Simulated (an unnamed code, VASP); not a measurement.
# SiO2 in VASP and in the unnamed code

```xyz
24
Lattice="-4.3064 4.3064 4.3064 4.3064 -4.3064 4.3064 4.3064 4.3064 -4.3064" Properties=species:S:1:pos:R:3 pbc="T T T"
Si    1.2345    5.5409   -1.2345
Si    1.2345    1.2345    1.2345
Si   -1.2345    3.0719    1.2345
Si    3.0719    3.0719    3.0719
Si   -1.2345    1.2345    5.5409
Si    3.0719    1.2345   -1.2345
Si    1.2345   -1.2345    3.0719
Si    5.5409   -1.2345    1.2345
O     4.3064    2.1532    3.6091
O     3.6091    4.3064    2.1532
O     0.0000    2.1532    5.0036
O    -0.6973    4.3064    2.1532
O     2.1532    0.6973    0.0000
O    -2.1532    2.1532    2.1532
O     5.0036    0.0000    2.1532
O     2.1532   -0.6973    4.3064
O     0.0000    2.1532    0.6973
O     4.3064    2.1532   -0.6973
O     2.1532    3.6091    4.3064
O     2.1532    2.1532    2.1532
O     0.6973    0.0000    2.1532
O     2.1532   -2.1532    2.1532
O     2.1532    2.1532   -2.1532
O     2.1532    5.0036    0.0000
```

Alike in both runs: functional r2SCAN; k mesh 4 × 4 × 4; occupations gaussian, width 0.02 eV; no spin polarisation.

The unnamed code relaxed the structure, and its values are those at the end. VASP's run is a single point on that final structure, the one shown.

|  | VASP | unnamed code |
| --- | --- | --- |
| version | VASP 6.6.1 | unnamed code |
| potentials or method | VASP PAW PBE potentials, release 64 (Si, O) | scalar-relativistic, plane waves, PAW |
| plane-wave cutoff (eV) | 520 | 500 |
| valence electrons in the cell | 128 | 128 |

The unnamed code gave:

- gap on the k mesh at the Fermi level (eV): 6.28
- least direct gap on the mesh (eV): 6.36
- pressure (GPa): -2.9
- rms of the force components (eV/Å): 0.002

Problem. What did VASP give for the same quantities?

Solution. gap on the k mesh at the Fermi level (eV): 6.28; least direct gap on the mesh (eV): 6.36; pressure (GPa): -2.7; rms of the force components (eV/Å): 0.005.

VASP's potentials were made for PBE, not for r2SCAN. With one functional, cell and mesh, what is left measures potentials, basis and numerics. The unnamed code's warnings: stress scf threshold loose.

Cost of the runs:

- unnamed code: 43 s of wall time on 4 threads of an Intel Xeon Platinum 8488C (Sapphire Rapids), started by `dft run input.yaml --threads 4 --pin off --max-ram 10240MiB --backend cpu --events-out ev --progress --plain --runs-dir out`.

Each run was timed once on a shared host, so it is rough. The unnamed code's time covers its whole relaxation, of 4 steps. The unnamed code was a development build. These times show the scale of the cost.
